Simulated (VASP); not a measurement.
# ScTiN2 (P4/mmm) in VASP: single point with PBE

Aim: the single point of ScTiN2 with PBE.

All numbers are computed with VASP 6.6.1; they aren't measurements. Logs are shortened: lines on timing, memory, paths and dates and some standing lists are left out, and cuts for length are marked.

## (1) The cell of the first run

The structure is tetragonal, space group P4/mmm (No. 123). The conventional cell has a = 3.095 Å, b = 3.095 Å, c = 4.356 Å, α = 90.00°, β = 90.00°, γ = 90.00°. Within 2.9 Å of Sc (site symmetry 4/mmm) lie 6 N at 2.18 to 2.19 Å. Within 2.9 Å of Ti (site symmetry 4/mmm) lie 6 N at 2.18 to 2.19 Å. N (site symmetry 4/mmm) has 2 Ti at 2.18 Å and 4 Sc at 2.19 Å within 2.9 Å. N (site symmetry 4/mmm) has 2 Sc at 2.18 Å and 4 Ti at 2.19 Å within 2.9 Å.

## (2) Single point, PBE

POSCAR

```
ScTiN2
1.0
    3.0952150392      0.0000000000      0.0000000000
    0.0000000000      3.0952150392      0.0000000000
    0.0000000000      0.0000000000      4.3564074504
Sc Ti N
1 1 2
Direct
    0.5000000000      0.5000000000      0.5000000000
    0.0000000000      0.0000000000      0.0000000000
    0.0000000000      0.0000000000      0.5000000000
    0.5000000000      0.5000000000      0.0000000000
```

INCAR.step1

```
ALGO = Normal ; EDIFF = 1E-6
ENCUT = 520 ; GGA = PE
GGA_COMPAT = False ; ISIF = 2
ISMEAR = 0 ; LASPH = True
LCHARG = True ; LMAXMIX = 4
LORBIT = 11 ; LREAL = False
LWAVE = False ; NBANDS = 24
NEDOS = 2001 ; NELM = 120
PREC = Accurate ; SIGMA = 0.1
```

KPOINTS.step1

```
k-points
0
Gamma
  16 16 10
```

INCAR.step2

```
ALGO = Normal ; EDIFF = 1E-6
ENCUT = 520 ; GGA = PE
GGA_COMPAT = False ; ICHARG = 11
ISIF = 2 ; ISMEAR = -5
LASPH = True ; LCHARG = False
LMAXMIX = 4 ; LORBIT = 11
LREAL = False ; LWAVE = False
NEDOS = 1001 ; NELM = 120
PREC = Accurate ; SIGMA = 0.1
```

KPOINTS.step2

```
k-points
0
Gamma
  24 24 15
```

Potentials or basis: VASP PAW PBE potentials, release 64 (Sc_sv, Ti_sv, N).

Launch:

```
> cat potpaw_PBE.64/Sc_sv/POTCAR potpaw_PBE.64/Ti_sv/POTCAR potpaw_PBE.64/N/POTCAR > POTCAR
> cp INCAR.step1 INCAR
> cp KPOINTS.step1 KPOINTS
> mpirun -np 1 vasp_std > vasp.out
> cp INCAR.step2 INCAR
> cp KPOINTS.step2 KPOINTS
> mpirun -np 1 vasp_std > vasp.out
```

OUTCAR:

```text
EDIFF = 1E-6
   ENCUT = 520
   GGA = PE
   ICHARG = 11
   ISIF = 2
   ISMEAR = -5
   LASPH = True
   LORBIT = 11
   LREAL = False
   NELM = 120
   PREC = Accurate

 ion  position               nearest neighbor table
   1  0.500  0.500  0.500-   4 2.18   4 2.18   3 2.19   3 2.19   3 2.19   3 2.19   2 3.09   2 3.09
                             2 3.09   2 3.09   2 3.09   2 3.09   2 3.09   2 3.09
   2  0.000  0.000  0.000-   3 2.18   3 2.18   4 2.19   4 2.19   4 2.19   4 2.19   1 3.09   1 3.09
                             1 3.09   1 3.09   1 3.09   1 3.09   1 3.09   1 3.09
   3  0.000  0.000  0.500-   2 2.18   2 2.18   1 2.19   1 2.19   1 2.19   1 2.19
   4  0.500  0.500  0.000-   1 2.18   1 2.18   2 2.19   2 2.19   2 2.19   2 2.19

  LATTYP: Found a simple tetragonal cell.
 ALAT       =     3.0952150392
 C/A-ratio  =     1.4074651988

  Lattice vectors:

 A1 = (   3.0952150392,   0.0000000000,   0.0000000000)
 A2 = (   0.0000000000,   3.0952150392,   0.0000000000)
 A3 = (   0.0000000000,   0.0000000000,   4.3564074504)

Analysis of symmetry for initial positions (statically):
=====================================================================
 Subroutine PRICEL returns:
 Original cell was already a primitive cell.

 Routine SETGRP: Setting up the symmetry group for a
 simple tetragonal supercell.

 Subroutine GETGRP returns: Found 16 space group operations
 (whereof 16 operations were pure point group operations)
 out of a pool of 16 trial point group operations.

The static configuration has the point symmetry D_4h.

Analysis of symmetry for dynamics (positions and initial velocities):
=====================================================================
 Subroutine PRICEL returns:
 Original cell was already a primitive cell.

 Routine SETGRP: Setting up the symmetry group for a
 simple tetragonal supercell.

 Subroutine GETGRP returns: Found 16 space group operations
 (whereof 16 operations were pure point group operations)
 out of a pool of 16 trial point group operations.

The dynamic configuration has the point symmetry D_4h.

 Subroutine INISYM returns: Found 16 space group operations
 (whereof 16 operations are pure point group operations),
 and found     1 'primitive' translations

----------------------------------------------------------------------------------------

                                     Primitive cell

  volume of cell :      41.7359

  direct lattice vectors                    reciprocal lattice vectors
     3.095215039  0.000000000  0.000000000     0.323079330  0.000000000  0.000000000
     0.000000000  3.095215039  0.000000000     0.000000000  0.323079330  0.000000000
     0.000000000  0.000000000  4.356407450     0.000000000  0.000000000  0.229546940

  length of vectors
     3.095215039  3.095215039  4.356407450     0.323079330  0.323079330  0.229546940

  position of ions in fractional coordinates (direct lattice)
     0.500000000  0.500000000  0.500000000
     0.000000000  0.000000000  0.000000000
     0.000000000  0.000000000  0.500000000
     0.500000000  0.500000000  0.000000000

  ion indices of the primitive-cell ions
   primitive index   ion index
                 1           1
                 2           2
                 3           3
                 4           4

----------------------------------------------------------------------------------------

 KPOINTS: k-points

Automatic generation of k-mesh.
 Grid dimensions read from file:
 generate k-points for:   24   24   15

 Generating k-lattice:

  Cartesian coordinates                     Fractional coordinates (reciprocal lattice)
     0.013461639  0.000000000  0.000000000     0.041666667  0.000000000  0.000000000
     0.000000000  0.013461639  0.000000000     0.000000000  0.041666667  0.000000000
     0.000000000  0.000000000  0.015303129     0.000000000  0.000000000  0.066666667

  Length of vectors
     0.013461639  0.013461639  0.015303129

  Shift w.r.t. Gamma in fractional coordinates (k-lattice)
     0.000000000  0.000000000  0.000000000

 TETIRR: Found  12972 inequivalent tetrahedra from    51840

 Subroutine IBZKPT returns following result:
 ===========================================

 Found    728 irreducible k-points:

 Following reciprocal coordinates:
            Coordinates               Weight
  0.000000  0.000000  0.000000      1.000000
  0.041667  0.000000  0.000000      4.000000
  0.083333  0.000000  0.000000      4.000000
  0.125000  0.000000  0.000000      4.000000
  0.166667  0.000000  0.000000      4.000000
  0.208333  0.000000  0.000000      4.000000
[... 16 lines left out ...]
  0.416667  0.041667  0.000000      8.000000
  0.458333  0.041667  0.000000      8.000000
 [... further k-points ...]
   k-points           NKPTS =    728   k-points in BZ     NKDIM =    728   number of bands    NBANDS=     20
   number of dos      NEDOS =   1001   number of ions     NIONS =      4
   total plane-waves  NPLWV =  18432
   dimension x,y,z NGX =    24 NGY =   24 NGZ =   32
   dimension x,y,z NGXF=    48 NGYF=   48 NGZF=   64
   ions per type =               1   1   2
   NGX,Y,Z   is equivalent  to a cutoff of  12.89, 12.89, 12.21 a.u.
   NGXF,Y,Z  is equivalent  to a cutoff of  25.78, 25.78, 24.42 a.u.
 SYSTEM =  unknown system
   PREC   = accura    normal or accurate (medium, high low for compatibility)
   ISTART =      0    job   : 0-new  1-cont  2-samecut
   ICHARG =     11    charge: 1-file 2-atom 10-const
   ISPIN  =      1    spin polarized calculation?
   LNONCOLLINEAR =      F non collinear calculations
   LSORBIT =      F    spin-orbit coupling
   LASPH  =      T    aspherical Exc in radial PAW
   ENCUT  =  520.0 eV  38.22 Ry    6.18 a.u.   5.76  5.76  8.10*2*pi/ulx,y,z
   NELM   =    120;   NELMIN=  2; NELMDL=  0     # of ELM steps
   EDIFF  = 0.1E-05   stopping-criterion for ELM
   LREAL  =      F    real-space projection
   EDIFFG = 0.1E-04   stopping-criterion for IOM
   NSW    =      0    number of steps for IOM
   IBRION =     -1    ionic relax: 0-MD 1-quasi-New 2-CG
   NFREE  =      0    steps in history (QN), initial steepest desc. (CG)
   ISIF   =      2    stress and relaxation
   ISYM   =      2    0-nonsym 1-usesym 2-fastsym
   POTIM  = 0.5000    time-step for ionic-motion
   TEBEG  =    0.0;   TEEND  =   0.0 temperature during run
   PSTRESS=    0.0 pullay stress
   NELECT =      33.0000    total number of electrons
   NUPDOWN=      -1.0000    fix difference up-down
   EMIN   =  10.00;   EMAX   =-10.00  energy-range for DOS
   EFERMI =   0.00;   METHOD = LEGACY
   ISMEAR =    -5;   SIGMA  =   0.10  broadening in eV -4-tet -1-fermi 0-gaus
   EFERMI_NEDOS =   21; number of points for ismear=-14 and -15
   IALGO  =     38    algorithm
   IMIX   =      4    mixing-type and parameters
     AMIX     =   0.40;   BMIX     =  1.00
     AMIX_MAG =   1.60;   BMIX_MAG =  1.00
  volume/ion in A,a.u.               =      10.43        70.41
  Fermi-wavevector in a.u.,A,eV,Ry     =   1.513826  2.860717 31.180071  2.291671
  Thomas-Fermi vector in A             =   2.623566
   LORBIT       =     11    0 simple, 1 ext, 2 COOP (PROOUT), +10 PAW based schemes
   GGA     = PE    functional components
   LHFCALC =     F    Hartree Fock is set to
   AEXX    =    0.0000 exact exchange contribution
   IVDW    =     0    specifies the selected vdW correction
   LEPSILON=     F    determine dielectric tensor
   LRPA    =     F    only Hartree local field effects (RPA)
 non-spin polarized calculation
 Fermi weights with tetrahedron method with Bloechl corrections
  energy-cutoff  :      520.00
  volume of cell :       41.74
 maximum number of plane-waves:      1160
 NGX is ok and might be reduce to    24

 number of electron      33.0000008 magnetization

 Free energy of the ion-electron system (eV)
  ---------------------------------------------------
  ext. energy  EPLUGINS =         0.00000000
  ---------------------------------------------------
  free energy    TOTEN  =       -37.93053698 eV

  energy without entropy =      -37.93053698  energy(sigma->0) =      -37.93053698

 E-fermi :   8.8169     XC(G=0): -12.4607

 val. band max:        8.8060504488   @ k =   0.5000   0.2083   0.1333
 cond. band min:       8.7728901454   @ k =   0.0000   0.0000   0.4000
 fundamental gap:     -0.0331603034
 Fermi energy:         8.8169405940

 k-point     1 :       0.0000    0.0000    0.0000
  band No.  band energies     occupation
      1     -49.1275      2.00000
      2     -40.0864      2.00000
      3     -25.3850      2.00000
      4     -25.2791      2.00000
      5     -25.2791      2.00000
      6     -18.8456      2.00000
[... 12 lines left out ...]
     19       8.9057      0.00000
     20       9.5301      0.00000

 k-point     2 :       0.0417    0.0000    0.0000
  band No.  band energies     occupation
      1     -49.1271      2.00000
      2     -40.0856      2.00000
      3     -25.3845      2.00000
      4     -25.2832      2.00000
      5     -25.2785      2.00000
      6     -18.8450      2.00000
[... 12 lines left out ...]
     19       8.9459      0.00000
     20       9.5958      0.00000

 k-point     3 :       0.0833    0.0000    0.0000
  band No.  band energies     occupation
      1     -49.1260      2.00000
      2     -40.0833      2.00000
      3     -25.3830      2.00000
      4     -25.2954      2.00000
      5     -25.2769      2.00000
      6     -18.8433      2.00000
[... 12 lines left out ...]
     19       9.0531      0.00000
     20       9.7721      0.00000

 k-point     4 :       0.1250    0.0000    0.0000
  band No.  band energies     occupation
      1     -49.1243      2.00000
      2     -40.0796      2.00000
      3     -25.3807      2.00000
      4     -25.3148      2.00000
      5     -25.2744      2.00000
      6     -18.8406      2.00000
[... 429 lines left out ...]
 k-point    23 :       0.4167    0.0417    0.0000
  band No.  band energies     occupation
      1     -49.1072      2.00000
      2     -40.0423      2.00000
      3     -25.5022      2.00000
      4     -25.3570      2.00000
      5     -25.2534      2.00000
      6     -19.1208      2.00000
[... 12 lines left out ...]
     19      10.2924      0.00000
     20      11.3418      0.00000

 k-point    24 :       0.4583    0.0417    0.0000
  band No.  band energies     occupation
      1     -49.1061      2.00000
      2     -40.0400      2.00000
      3     -25.5139      2.00000
      4     -25.3555      2.00000
      5     -25.2518      2.00000
      6     -19.1459      2.00000
[... 12 lines left out ...]
     19      10.3380      0.00000
     20      11.4272      0.00000

 [... further k-points ...]
[... 5 lines left out ...]
  --------------------------------------------------------------------------------------
  -------------------------------------------------------------------------------------
  Total        0.1230003      0.1230003      0.3192796      0.0000000     -0.0000000      0.0000000
  in kB        4.7217910      4.7217910     12.2566453      0.0000000     -0.0000000      0.0000000
  external PRESSURE =       7.2334091 kB  Pullay stress =       0.0000000 kB

 VOLUME and BASIS-vectors are now :
 -----------------------------------------------------------------------------
  energy-cutoff  :      520.00
  volume of cell :       41.74
      direct lattice vectors                 reciprocal lattice vectors
     3.095215039  0.000000000  0.000000000     0.323079330  0.000000000  0.000000000
     0.000000000  3.095215039  0.000000000     0.000000000  0.323079330  0.000000000
     0.000000000  0.000000000  4.356407450     0.000000000  0.000000000  0.229546940

 POSITION                                       TOTAL-FORCE (eV/Angst)
 -----------------------------------------------------------------------------------
      1.54761      1.54761      2.17820         0.000000      0.000000      0.000000
      0.00000      0.00000      0.00000         0.000000      0.000000      0.000000
      0.00000      0.00000      2.17820         0.000000      0.000000      0.000000
      1.54761      1.54761      0.00000         0.000000      0.000000      0.000000
 -----------------------------------------------------------------------------------
    total drift:                                0.000000     -0.000000     -0.000000

  FREE ENERGIE OF THE ION-ELECTRON SYSTEM (eV)
  ---------------------------------------------------
  free  energy   TOTEN  =       -37.9305369850 eV

  energy  without entropy=      -37.9305369850  energy(sigma->0) =      -37.93053698

 total charge

# of ion       s       p       d       tot
------------------------------------------
    1        2.220   6.299   1.275   9.794
    2        2.171   6.193   1.859  10.223
    3        1.249   2.490   0.000   3.739
    4        1.246   2.467   0.000   3.713
--------------------------------------------------
tot          6.887  17.448   3.134  27.469
```

Run time: 11 min. Hardware: 1 thread of Oxide Virtual Turin-like, shared host; peak memory 0.71 GiB.

Results:

```
Valence electrons inside the program's atomic spheres : Sc 9.79; Ti 10.22; N 3.74, 3.71
```

Caveat: an odd number of electrons without spin polarisation forces a metal; a magnetic or distorted state may lie lower.
